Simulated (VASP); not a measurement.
Input of a VASP 6.6.1 run:

INCAR

```
  PREC = Accurate
  ENCUT = 750
  EDIFF = 1E-6
  ISMEAR = 0
  SIGMA = 0.1
  LREAL = False
  LASPH = True
  NELM = 200
  ALGO = Normal
  ISIF = 2
  LWAVE = False
  LCHARG = False
  ISPIN = 2
  MAGMOM = 0 0 0 0 1
  LORBIT = 11
  GGA = PE
  NBANDS = 22
  GGA_COMPAT = False
```

The input KPOINTS:

```
Automatic mesh
0
Gamma
  6 6 6
```

The input POSCAR:

```
Li4F
1.0
    3.5089125000      0.0000000000      0.0000000000
   -1.7544562500      3.0388073700      0.0000000000
    0.0000000000      0.0000000000      3.5147496300
Li F
4 1
Direct
    0.3333333300      0.6666666700      0.1502010700
    0.3333333300      0.6666666700      0.8497989300
    0.6666666700      0.3333333300      0.8497989300
    0.6666666700      0.3333333300      0.1502010700
    0.0000000000      0.0000000000      0.5000000000
```

Potentials or basis: VASP PAW PBE potentials, release 64 (Li_sv, F).

Command:

```bash
$ cat potpaw_PBE.64/Li_sv/POTCAR potpaw_PBE.64/F/POTCAR > POTCAR
$ mpirun -np 1 vasp_std > vasp.out
```

Question: Predict the net moment.

Answer: 0.00 μB per cell.

Question: What does it give for the largest force?

Answer: 15.530 eV/Å.

Question: Estimate the pressure.

Answer: 79.7 GPa.

Forces on the atoms (eV/Å):
```
Li    0.000   0.000  15.530
Li    0.000   0.000 -15.530
Li    0.000   0.000 -15.530
Li    0.000   0.000  15.530
F     0.000   0.000   0.000
```

Caveat: atoms lie so close that the PAW spheres overlap strongly, which falsifies energies and pressures; the stress differs along the axes, from 36 to 168 GPa; forces of over 1 eV/Å act on the atoms, so gaps and moduli don't describe the material at rest.

The PBE single point behind this (5 atoms in its input) took 78 s of wall time on one MPI rank of Intel Xeon (Emerald Rapids). The host was shared with other jobs.
